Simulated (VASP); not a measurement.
# K3Pd (Pmm2) in VASP: notebook

K3Pd is run at these levels: PBEsol; tasks: single point.

Everything below comes from runs of VASP 6.6.1. Logs are shortened: lines on timing, memory, paths and dates and some standing lists are left out, and cuts for length are marked.

### Step 1. The cell of the first run

The typed cell holds 4 atoms: a = 5.445 Å, b = 5.445 Å, c = 5.445 Å, α = 90.00°, β = 90.00°, γ = 90.00°.

### Step 2. Single point, PBEsol

File INCAR:

```
SYSTEM = K3Pd
PREC = Accurate
ENCUT = 520
EDIFF = 1E-6
ISMEAR = -1
SIGMA = 0.1
LREAL = .FALSE.
LASPH = .TRUE.
NELM = 80
ALGO = Normal
ISIF = 2
LWAVE = .FALSE.
LCHARG = .FALSE.
GGA = PS
NBANDS = 26
```

File KPOINTS:

```
Automatic mesh
0
G
  4 4 4
  0 0 0
```

File POSCAR:

```
K3Pd
1.0
    5.4450130000      0.0000000000      0.0000000000
    0.0000000000      5.4450130000      0.0000000000
    0.0000000000      0.0000000000      5.4450130000
K Pd
3 1
Direct
    0.5000000000      0.5000000000      0.0101500875
    0.5000000000      0.0000000000      0.5109805497
    0.0000000000      0.5000000000      0.5127127351
    0.0000000000      0.0000000000      0.0000000000
```

Potentials or basis: VASP PAW PBE potentials, release 64 (K_sv, Pd).

Command:

```bash
$ cat potpaw_PBE.64/K_sv/POTCAR potpaw_PBE.64/Pd/POTCAR > POTCAR
$ mpirun -np 1 vasp_std > vasp.out
```

OUTCAR:

```text
SYSTEM = K3Pd
   PREC = Accurate
   ENCUT = 520
   EDIFF = 1E-6
   ISMEAR = -1
   LREAL = .FALSE.
   LASPH = .TRUE.
   NELM = 80
   ISIF = 2
   GGA = PS

 ion  position               nearest neighbor table
   1  0.500  0.500  0.010-
   2  0.500  0.000  0.511-
   3  0.000  0.500  0.513-
   4  0.000  0.000  0.000-

  LATTYP: Found a simple cubic cell.
 ALAT       =     5.4450130000

  Lattice vectors:

 A1 = (   5.4450130000,   0.0000000000,   0.0000000000)
 A2 = (   0.0000000000,   5.4450130000,   0.0000000000)
 A3 = (   0.0000000000,   0.0000000000,   5.4450130000)

Analysis of symmetry for initial positions (statically):
=====================================================================
 Subroutine PRICEL returns:
 Original cell was already a primitive cell.

 Routine SETGRP: Setting up the symmetry group for a
 simple cubic supercell.

 Subroutine GETGRP returns: Found  4 space group operations
 (whereof  4 operations were pure point group operations)
 out of a pool of 48 trial point group operations.

The static configuration has the point symmetry C_2v.

Analysis of symmetry for dynamics (positions and initial velocities):
=====================================================================
 Subroutine PRICEL returns:
 Original cell was already a primitive cell.

 Routine SETGRP: Setting up the symmetry group for a
 simple cubic supercell.

 Subroutine GETGRP returns: Found  4 space group operations
 (whereof  4 operations were pure point group operations)
 out of a pool of 48 trial point group operations.

The dynamic configuration has the point symmetry C_2v.

 Subroutine INISYM returns: Found  4 space group operations
 (whereof  4 operations are pure point group operations),
 and found     1 'primitive' translations

----------------------------------------------------------------------------------------

                                     Primitive cell

  volume of cell :     161.4347

  direct lattice vectors                    reciprocal lattice vectors
     5.445013000  0.000000000  0.000000000     0.183654291  0.000000000  0.000000000
     0.000000000  5.445013000  0.000000000     0.000000000  0.183654291  0.000000000
     0.000000000  0.000000000  5.445013000     0.000000000  0.000000000  0.183654291

  length of vectors
     5.445013000  5.445013000  5.445013000     0.183654291  0.183654291  0.183654291

  position of ions in fractional coordinates (direct lattice)
     0.500000000  0.500000000  0.010150088
     0.500000000  0.000000000  0.510980550
     0.000000000  0.500000000  0.512712735
     0.000000000  0.000000000  0.000000000

  ion indices of the primitive-cell ions
   primitive index   ion index
                 1           1
                 2           2
                 3           3
                 4           4

----------------------------------------------------------------------------------------

 KPOINTS: Automatic mesh

Automatic generation of k-mesh.
 Grid dimensions read from file:
 generate k-points for:    4    4    4

 Generating k-lattice:

  Cartesian coordinates                     Fractional coordinates (reciprocal lattice)
     0.045913573  0.000000000  0.000000000     0.250000000  0.000000000  0.000000000
     0.000000000  0.045913573  0.000000000     0.000000000  0.250000000  0.000000000
     0.000000000  0.000000000  0.045913573     0.000000000  0.000000000  0.250000000

  Length of vectors
     0.045913573  0.045913573  0.045913573

  Shift w.r.t. Gamma in fractional coordinates (k-lattice)
     0.000000000  0.000000000  0.000000000

 Subroutine IBZKPT returns following result:
 ===========================================

 Found     27 irreducible k-points:

 Following reciprocal coordinates:
            Coordinates               Weight
  0.000000  0.000000  0.000000      1.000000
  0.250000  0.000000  0.000000      2.000000
  0.000000  0.250000  0.000000      2.000000
  0.000000  0.000000  0.250000      2.000000
  0.500000  0.000000  0.000000      1.000000
  0.000000  0.500000  0.000000      1.000000
[... 16 lines left out ...]
  0.250000  0.250000  0.500000      4.000000
  0.500000  0.500000  0.250000      2.000000
 [... further k-points ...]
   k-points           NKPTS =     27   k-points in BZ     NKDIM =     27   number of bands    NBANDS=     26
   number of dos      NEDOS =    301   number of ions     NIONS =      4
   total plane-waves  NPLWV =  64000
   dimension x,y,z NGX =    40 NGY =   40 NGZ =   40
   dimension x,y,z NGXF=    80 NGYF=   80 NGZF=   80
   ions per type =               3   1
   NGX,Y,Z   is equivalent  to a cutoff of  12.21, 12.21, 12.21 a.u.
   NGXF,Y,Z  is equivalent  to a cutoff of  24.43, 24.43, 24.43 a.u.
 SYSTEM =  K3Pd
   PREC   = accura    normal or accurate (medium, high low for compatibility)
   ISTART =      0    job   : 0-new  1-cont  2-samecut
   ICHARG =      2    charge: 1-file 2-atom 10-const
   ISPIN  =      1    spin polarized calculation?
   LNONCOLLINEAR =      F non collinear calculations
   LSORBIT =      F    spin-orbit coupling
   LASPH  =      T    aspherical Exc in radial PAW
   ENCUT  =  520.0 eV  38.22 Ry    6.18 a.u.  10.12 10.12 10.12*2*pi/ulx,y,z
   NELM   =     80;   NELMIN=  2; NELMDL= -5     # of ELM steps
   EDIFF  = 0.1E-05   stopping-criterion for ELM
   LREAL  =      F    real-space projection
   EDIFFG = 0.1E-04   stopping-criterion for IOM
   NSW    =      0    number of steps for IOM
   IBRION =     -1    ionic relax: 0-MD 1-quasi-New 2-CG
   NFREE  =      0    steps in history (QN), initial steepest desc. (CG)
   ISIF   =      2    stress and relaxation
   ISYM   =      2    0-nonsym 1-usesym 2-fastsym
   POTIM  = 0.5000    time-step for ionic-motion
   TEBEG  =    0.0;   TEEND  =   0.0 temperature during run
   PSTRESS=    0.0 pullay stress
   NELECT =      37.0000    total number of electrons
   NUPDOWN=      -1.0000    fix difference up-down
   EMIN   =  10.00;   EMAX   =-10.00  energy-range for DOS
   EFERMI =   0.00;   METHOD = LEGACY
   ISMEAR =    -1;   SIGMA  =   0.10  broadening in eV -4-tet -1-fermi 0-gaus
   EFERMI_NEDOS =   21; number of points for ismear=-14 and -15
   IALGO  =     38    algorithm
   IMIX   =      4    mixing-type and parameters
     AMIX     =   0.40;   BMIX     =  1.00
     AMIX_MAG =   1.60;   BMIX_MAG =  1.00
  volume/ion in A,a.u.               =      40.36       272.35
  Fermi-wavevector in a.u.,A,eV,Ry     =   1.001866  1.893253 13.656662  1.003736
  Thomas-Fermi vector in A             =   2.134316
   LORBIT       =      0    0 simple, 1 ext, 2 COOP (PROOUT), +10 PAW based schemes
   GGA     = PS    functional components
   LHFCALC =     F    Hartree Fock is set to
   AEXX    =    0.0000 exact exchange contribution
   IVDW    =     0    specifies the selected vdW correction
   LEPSILON=     F    determine dielectric tensor
   LRPA    =     F    only Hartree local field effects (RPA)
 non-spin polarized calculation
  energy-cutoff  :      520.00
  volume of cell :      161.43
 maximum number of plane-waves:      4385
   NGX = 21   NGY = 21   NGZ = 21

 number of electron      37.0000013 magnetization

 Free energy of the ion-electron system (eV)
  ---------------------------------------------------
  ext. energy  EPLUGINS =         0.00000000
  ---------------------------------------------------
  free energy    TOTEN  =        -8.23388167 eV

  energy without entropy =       -8.17013005  energy(sigma->0) =       -8.20200586

 E-fermi :   1.1418     XC(G=0):  -7.4868

 val. band max:        0.9503822610   @ k =   0.2500   0.2500   0.5000
 cond. band min:       1.1850824322   @ k =   0.0000   0.2500   0.0000
 fundamental gap:      0.2347001712
 Fermi energy:         1.1418354412

 k-point     1 :       0.0000    0.0000    0.0000
  band No.  band energies     occupation
      1     -30.4343      2.00000
      2     -30.3820      2.00000
      3     -30.3804      2.00000
      4     -14.1640      2.00000
      5     -14.1629      2.00000
      6     -14.1628      2.00000
[... 18 lines left out ...]
     25       4.5182      0.00000
     26       4.5199      0.00000

 k-point     2 :       0.2500    0.0000    0.0000
  band No.  band energies     occupation
      1     -30.4276      2.00000
      2     -30.3874      2.00000
      3     -30.3815      2.00000
      4     -14.1439      2.00000
      5     -14.1427      2.00000
      6     -14.1294      2.00000
[... 18 lines left out ...]
     25       4.6599      0.00000
     26       4.6619      0.00000

 k-point     3 :       0.0000    0.2500    0.0000
  band No.  band energies     occupation
      1     -30.4276      2.00000
      2     -30.3876      2.00000
      3     -30.3813      2.00000
      4     -14.1438      2.00000
      5     -14.1425      2.00000
      6     -14.1297      2.00000
[... 18 lines left out ...]
     25       4.6596      0.00000
     26       4.6627      0.00000

 k-point     4 :       0.0000    0.0000    0.2500
  band No.  band energies     occupation
      1     -30.4274      2.00000
      2     -30.3888      2.00000
      3     -30.3804      2.00000
      4     -14.1425      2.00000
      5     -14.1424      2.00000
      6     -14.1310      2.00000
[... 18 lines left out ...]
     25       4.6601      0.00000
     26       4.6602      0.00000

 k-point     5 :       0.5000    0.0000    0.0000
  band No.  band energies     occupation
      1     -30.4170      2.00000
      2     -30.3979      2.00000
      3     -30.3815      2.00000
      4     -14.1198      2.00000
      5     -14.1185      2.00000
      6     -14.0748      2.00000
[... 18 lines left out ...]
     25       4.7720      0.00000
     26       4.7902      0.00000

 k-point     6 :       0.0000    0.5000    0.0000
  band No.  band energies     occupation
      1     -30.4169      2.00000
      2     -30.3982      2.00000
      3     -30.3813      2.00000
      4     -14.1196      2.00000
      5     -14.1183      2.00000
      6     -14.0752      2.00000
[... 427 lines left out ...]
 k-point    21 :       0.5000    0.2500    0.2500
  band No.  band energies     occupation
      1     -30.4080      2.00000
      2     -30.3977      2.00000
      3     -30.3902      2.00000
      4     -14.2523      2.00000
      5     -14.0212      2.00000
      6     -14.0177      2.00000
[... 18 lines left out ...]
     25       4.5289      0.00000
     26       5.5564      0.00000

 k-point    22 :       0.2500    0.5000    0.2500
  band No.  band energies     occupation
      1     -30.4079      2.00000
      2     -30.3980      2.00000
      3     -30.3900      2.00000
      4     -14.2523      2.00000
      5     -14.0212      2.00000
      6     -14.0176      2.00000
[... 18 lines left out ...]
     25       4.5292      0.00000
     26       5.5567      0.00000

 k-point    23 :       0.2500    0.2500    0.5000
  band No.  band energies     occupation
      1     -30.4068      2.00000
      2     -30.4002      2.00000
      3     -30.3890      2.00000
      4     -14.2524      2.00000
      5     -14.0217      2.00000
      6     -14.0166      2.00000
[... 18 lines left out ...]
     25       4.5289      0.00000
     26       5.5728      0.00000

 k-point    24 :       0.5000    0.5000    0.2500
  band No.  band energies     occupation
      1     -30.4001      2.00000
      2     -30.3980      2.00000
      3     -30.3976      2.00000
      4     -14.2923      2.00000
      5     -14.0513      2.00000
      6     -14.0124      2.00000
[... 18 lines left out ...]
     25       3.8698      0.00000
     26       5.8967      0.00000

 [... further k-points ...]
[... 5 lines left out ...]
  --------------------------------------------------------------------------------------
  -------------------------------------------------------------------------------------
  Total       -0.7519306     -0.7514317     -0.7447325      0.0000000      0.0000000      0.0000000
  in kB       -7.4626242     -7.4576729     -7.3911863      0.0000000      0.0000000      0.0000000
  external PRESSURE =      -7.4371611 kB  Pullay stress =       0.0000000 kB

 VOLUME and BASIS-vectors are now :
 -----------------------------------------------------------------------------
  energy-cutoff  :      520.00
  volume of cell :      161.43
      direct lattice vectors                 reciprocal lattice vectors
     5.445013000  0.000000000  0.000000000     0.183654291  0.000000000  0.000000000
     0.000000000  5.445013000  0.000000000     0.000000000  0.183654291  0.000000000
     0.000000000  0.000000000  5.445013000     0.000000000  0.000000000  0.183654291

 POSITION                                       TOTAL-FORCE (eV/Angst)
 -----------------------------------------------------------------------------------
      2.72251      2.72251      0.05527         0.000000      0.000000     -0.003141
      2.72251      0.00000      2.78230         0.000000      0.000000      0.002701
      0.00000      2.72251      2.79173         0.000000      0.000000      0.001087
      0.00000      0.00000      0.00000         0.000000      0.000000     -0.000646
 -----------------------------------------------------------------------------------
    total drift:                                0.000000     -0.000000      0.000013

  FREE ENERGIE OF THE ION-ELECTRON SYSTEM (eV)
  ---------------------------------------------------
  free  energy   TOTEN  =        -8.2338816705 eV

  energy  without entropy=       -8.1701300536  energy(sigma->0) =       -8.20200586
```

Wall time 1.8 min (1 thread of AMD EPYC 7R43 (Zen 3), shared host); peak memory 0.24 GiB.

What came out:

- Free energy: -8.2339 eV
- Pressure: -0.7 GPa
- Largest force: 0.003 eV/Å

Forces on the atoms (eV/Å):
```
K    0.000  0.000 -0.003
K    0.000  0.000  0.003
K    0.000  0.000  0.001
Pd   0.000  0.000 -0.001
```

Levels at points of the mesh, in eV from the Fermi level:
```tsv
k point	band 16	band 17	band 18	band 19	band 20	band 21
(0.00, 0.00, 0.00)	-1.13	-1.13	-1.13	0.23	2.69	2.73
(0.50, 0.00, 0.00)	-1.11	-1.11	-1.06	-0.92	1.50	2.39
(0.00, 0.50, 0.00)	-1.11	-1.11	-1.06	-0.92	1.50	2.39
(0.00, 0.00, 0.50)	-1.11	-1.11	-1.06	-0.92	1.50	2.39
(0.50, 0.50, 0.00)	-1.10	-0.99	-0.76	0.24	0.24	0.56
(0.00, 0.50, 0.50)	-1.10	-0.99	-0.76	0.24	0.24	0.56
(0.50, 0.00, 0.50)	-1.10	-0.99	-0.76	0.24	0.24	0.56
(0.50, 0.50, 0.50)	-1.00	-1.00	-0.71	1.44	1.51	1.51
```

Caveat: the PAW data sets were made with another functional, which shifts forces and pressure a little.

### Step 3. Single point, PBEsol

File INCAR:

```
SYSTEM = K3Pd
PREC = Accurate
ENCUT = 520
EDIFF = 1E-6
ISMEAR = -1
SIGMA = 0.1
LREAL = .False.
LASPH = .True.
NELM = 100
ALGO = Normal
ISIF = 2
LWAVE = .False.
LCHARG = .False.
GGA = PS
NBANDS = 26
```

File KPOINTS:

```
Automatic mesh
0
Gamma
  4 4 4
  0 0 0
```

File POSCAR:

```
K3Pd
1.0
    5.4450130000      0.0000000000      0.0000000000
    0.0000000000      5.4450130000      0.0000000000
    0.0000000000      0.0000000000      5.4450130000
K Pd
3 1
Direct
    0.5000000000      0.5000000000      0.0101497852
    0.5000000000      0.0000000000      0.5109801040
    0.0000000000      0.5000000000      0.5127124529
    0.0000000000      0.0000000000      0.0000000000
```

Potentials or basis: VASP PAW PBE potentials, release 64 (K_sv, Pd).

Command:

```bash
$ cat potpaw_PBE.64/K_sv/POTCAR potpaw_PBE.64/Pd/POTCAR > POTCAR
$ mpirun -np 1 vasp_std > vasp.out
```

Wall time 1.7 min (1 thread of AMD EPYC 7R43 (Zen 3), shared host); peak memory 0.25 GiB.

Results (log left out):

- Free energy: -8.2339 eV
- Pressure: -0.7 GPa
- Largest force: 0.003 eV/Å

Forces in eV/Å, atoms in the order of the input:
```
K    0.000  0.000 -0.003
K    0.000  0.000  0.003
K    0.000  0.000  0.001
Pd   0.000  0.000 -0.001
```

Levels at points of the mesh, in eV from the Fermi level:
```
           k point  band 15  band 16  band 17  band 18  band 19  band 20  band 21  band 22
(0.00, 0.00, 0.00)    -1.28    -1.13    -1.13    -1.13     0.23     2.69     2.73     2.73
(0.50, 0.00, 0.00)    -1.11    -1.11    -1.11    -1.06    -0.92     1.50     2.39     2.39
(0.00, 0.50, 0.00)    -1.11    -1.11    -1.11    -1.06    -0.92     1.50     2.39     2.39
(0.00, 0.00, 0.50)    -1.11    -1.11    -1.11    -1.06    -0.92     1.50     2.39     2.39
(0.50, 0.50, 0.00)    -1.10    -1.10    -0.99    -0.76     0.24     0.24     0.56     2.53
(0.00, 0.50, 0.50)    -1.10    -1.10    -0.99    -0.76     0.24     0.24     0.56     2.53
(0.50, 0.00, 0.50)    -1.10    -1.10    -0.99    -0.76     0.24     0.24     0.56     2.53
(0.50, 0.50, 0.50)    -1.28    -1.00    -1.00    -0.71     1.44     1.51     1.51     1.51
```

Caveat: the PAW data sets were made with another functional, which shifts forces and pressure a little.
